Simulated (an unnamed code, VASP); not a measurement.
## One calculation of SnO2, two programs

```
Sn O
1.0
     4.69549    0.00000    0.00000
     0.00000    4.69551    0.00000
     0.00000    0.00000    3.14917
Sn O
2 4
Direct
  0.50000 0.50000 0.50000
  0.00000 0.00000 0.00000
  0.29021 0.31945 0.00000
  0.79021 0.18055 0.50000
  0.20979 0.81945 0.50000
  0.70979 0.68055 0.00000
```

Alike in both runs: functional PBE; k mesh 6 × 6 × 10; occupations gaussian, width 0.05 eV; no spin polarisation.

The unnamed code relaxed the structure, and its values are those at the end. VASP's run is a single point on that final structure, the one shown.

```csv
,VASP,unnamed code
version,VASP 6.6.1,unnamed code
potentials or method,"VASP PAW PBE potentials, release 64 (Sn_d, O)","scalar-relativistic, plane waves, PAW"
plane-wave cutoff (eV),520,520
valence electrons in the cell,52,52
```

VASP gave:

| Item | Value |
| --- | --- |
| gap on the k mesh at the Fermi level (eV) | 1.64 |
| least direct gap on the mesh (eV) | 1.64 |
| pressure (GPa) | 18.3 |
| rms of the force components (eV/Å) | 0.007 |

Problem. What did the unnamed code give for the same quantities?

Solution. gap on the k mesh at the Fermi level (eV): 1.65; least direct gap on the mesh (eV): 1.65; pressure (GPa): 17.5; rms of the force components (eV/Å): 0.005.

The unnamed code's warnings: stress scf threshold loose.

Cost of the runs:

- unnamed code: 19 s of wall time on 2 threads of an AMD EPYC 9R45 (Zen 5), started by `dft run input.yaml --threads 2 --pin off --max-ram 4096MiB --backend cpu --events-out ev --progress --plain --runs-dir out`.

Each time is that of a single run on a shared host, so it is rough. The unnamed code's time covers its whole relaxation, of 9 steps. The unnamed code was a development build.
